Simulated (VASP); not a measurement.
Here is a VASP 6.6.1 calculation.

File INCAR:

```
PREC = Accurate
ENCUT = 520
EDIFF = 1E-6
ISMEAR = -1
SIGMA = 0.1
LREAL = F
LASPH = T
NELM = 60
ALGO = Normal
ISIF = 2
LWAVE = F
LCHARG = F
GGA = PE
NBANDS = 10
```

KPOINTS

```
Automatic mesh
0
Gamma
  26 26 26
```

The input POSCAR:

```
Co
1.0
   -1.3829513651      1.3829513651      1.3829513651
    1.3829513651     -1.3829513651      1.3829513651
    1.3829513651      1.3829513651     -1.3829513651
Co
1
Direct
    0.0000000000      0.0000000000      0.0000000000
```

Potentials or basis: VASP PAW PBE potentials, release 64 (Co).

Launch:

```bash
$ cat potpaw_PBE.64/Co/POTCAR > POTCAR
$ mpirun -np 1 vasp_std > vasp.out
```

(1) Estimate the pressure.

Answers

(1) -0.7 GPa.

Caveat: the run has no spin polarisation.

Run time: the PBE single point behind this took 32 s on one MPI rank of Intel Xeon 6975P-C. The host was shared with other jobs.
